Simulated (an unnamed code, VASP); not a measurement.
## One calculation of NbP, two programs

INCAR

```
SYSTEM = NbP
ALGO = Normal
EDIFF = 1E-6
ENCUT = 520
GGA = PS
ISIF = 2
ISMEAR = -1
LASPH = .TRUE.
LCHARG = .FALSE.
LREAL = .FALSE.
LWAVE = .FALSE.
NBANDS = 26
NELM = 60
PREC = Accurate
SIGMA = 0.05
```

File KPOINTS:

```
k-points
0
G
  11 11 11
  0 0 0
```

POSCAR

```
NbP
1.0
   -1.6749232544      1.6749232544      5.7401081759
    1.6749232544     -1.6749232544      5.7401081759
    1.6749232544      1.6749232544     -5.7401081759
Nb P
2 2
Direct
    0.2535610000      0.7355820000      0.4782830000
    0.4981910000      0.4931210000     -0.0114830000
    0.8469440000      0.3140820000      0.4953790000
    0.0665200000      0.0782870000     -0.0100490000
```

Contents of input.yaml:

```yaml
crystal:
  lattice:
    - [-1.6749232544, 1.6749232544, 5.7401081759]
    - [1.6749232544, -1.6749232544, 5.7401081759]
    - [1.6749232544, 1.6749232544, -5.7401081759]
  atoms:
    - { symbol: Nb, position: [0.253561, 0.735582, 0.478283] }
    - { symbol: Nb, position: [0.498191, 0.493121, -0.011483] }
    - { symbol: P, position: [0.846944, 0.314082, 0.495379] }
    - { symbol: P, position: [0.06652, 0.078287, -0.010049] }
hamiltonian:
  xc: pbesol
  pseudopotentials: { kind: paw }
kpoints:
  mp_grid: { grid: [11, 11, 11] }
scf:
  occupations: { method: fermi_dirac, width: 0.05 }
output:
  forces: true
  stress: true
  eigenvalues: true
  write_density: true
  write_potential: true
  elf: true
  volumetric_format: npy
```

Change from the starting cell: atoms moved at random, drawn with an rms of 0.05 Å.

Alike in both runs: task single point; functional PBEsol; k mesh 11 × 11 × 11; occupations fermi-dirac, width 0.05 eV; no spin polarisation.

|  | VASP | unnamed code |
| --- | --- | --- |
| version | VASP 6.6.1 | unnamed code |
| potentials or method | VASP PAW PBE potentials, release 64 (Nb_sv, P) | unnamed-code PAW |
| plane-wave cutoff (eV) | 520 | 420 |
| valence electrons in the cell | 36 | 36 |

VASP gave:

| Quantity | Value |
| --- | --- |
| gap on the k mesh at the Fermi level (eV) | none |
| pressure (GPa) | -6.0 |
| traceless stress, the component that is largest in VASP (GPa) | -2.12 |
| rms of the force components (eV/Å) | 0.546 |

Estimate the unnamed code's values.

gap on the k mesh at the Fermi level (eV): none; pressure (GPa): -5.8; traceless stress, the component that is largest in VASP (GPa): -2.13; rms of the force components (eV/Å): 0.546.

VASP's potentials were made for PBE, not for PBEsol. Atom by atom the forces differ by 0.001 eV/Å (rms over components). A gap of «none» marks a metal or a gap that the smearing closes.

How long it took:

|  | VASP | unnamed code |
| --- | --- | --- |
| wall time | not given | 73 s |
| run on | 1 core | 1 thread |
| processor | AMD EPYC 9R45 (Zen 5) | Intel Xeon at 2.3 GHz |
| launch command | `mpirun -np 1 vasp_std > vasp.out` | `dft run input.yaml --threads 1 --pin off --max-ram 3584MiB --backend cpu --events-out ev --progress --plain --runs-dir out` |

Each run was timed once on a shared host, so it is rough. A run may also have computed things that aren't shown. The unnamed code was a development build.
